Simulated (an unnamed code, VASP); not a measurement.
## One calculation of Hg, two programs

```
Hg
1.0
     0.00000    2.96453    2.96453
     2.96453    0.00000    2.96453
     2.96453    2.96453    0.00000
Hg
2
Cartesian
  -0.7411 -0.7411 -0.7411
  0.7411 0.7411 0.7411
```

Change from the starting cell: volume scaled by 0.78, LAPW.

Alike in both runs: task single point; functional LDA; k mesh 12 × 12 × 12; occupations fermi-dirac, width 0.1 eV; no spin polarisation.

```csv
,VASP,unnamed code
version,VASP 6.6.1,unnamed code
potentials or method,"VASP PAW LDA potentials, release 64 (Hg), cutoff 520 eV","all-electron LAPW, scalar-relativistic"
```

The unnamed code gave:

```
pressure (GPa) : 15.3
```

Task: Which values does VASP return?

Result: Pressure (GPa): 16.9.

LDA's correlation is that of Perdew and Zunger in VASP and of Perdew and Wang (1992) in the unnamed code. The unnamed code ran all-electron here, and VASP with PAW potentials.

Neither program's run includes spin-orbit coupling.

How long it took:

|  | VASP | unnamed code |
| --- | --- | --- |
| wall time | not given | 66 s |
| run on | 1 core | 1 thread |
| processor | Intel Xeon 6975P-C (Granite Rapids) | Arm Neoverse V1 |
| launch command | `mpirun -np 1 vasp_std > vasp.out` | `dft run input.yaml --threads 1 --pin off --max-ram 2048MiB --backend cpu --events-out ev --progress --plain --runs-dir out` |

Each time is that of a single run on a host shared with other jobs, which can slow it. A time includes anything else that the run computed. The unnamed code was a development build.
